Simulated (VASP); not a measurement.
# WSe2: single point with PBEsol+D4

System: WSe2, a sheet with vacuum.

```
Se W
1.0
     3.24992    0.00000    0.00000
    -1.62496    2.81451    0.00000
     0.00000    0.00000   30.52000
Se W
2 1
Direct
  0.66667 0.33333 0.22942
  0.66667 0.33333 0.33938
  0.33333 0.66667 0.28440
```

```
Program             : VASP 6.6.1
Task                : single point
Functional          : PBEsol
Dispersion          : D4
Potentials or basis : VASP PAW PBE potentials, release 64 (Se, W_sv)
Cutoff              : 400 eV
k mesh              : 12 × 12 × 1
Occupations         : gaussian, width 0.03 eV
Spin                : no spin polarisation
```

```yaml
Largest_force: 0.061 eV/Å
Band_gap_on_the_k_mesh: 1.66 eV (least direct gap 1.77 eV)
Dispersion_energy_per_atom: -0.194 eV
```

Forces in eV/Å, atoms in the order of the input:
```
Se   0.000  0.000 -0.061
Se   0.000  0.000  0.061
W    0.000  0.000  0.000
```

Levels at points of the mesh, in eV from the valence-band top:
```tsv
k point	band 11	band 12	band 13	band 14	band 15	band 16
(0.00, 0.00, 0.00)	-1.13	-1.13	-0.48	3.12	3.12	3.31
(0.50, 0.00, 0.00)	-2.24	-1.04	-0.79	2.61	2.90	3.78
```

It took 3.3 min on 1 thread of Intel(R) Xeon(R) Processor (Emerald Rapids), on a shared host, peak memory 0.36 GiB.

Caveat: the PAW data sets were made with another functional, which shifts forces and pressure a little; spin-orbit coupling is left out, which moves the levels of the heavy elements.
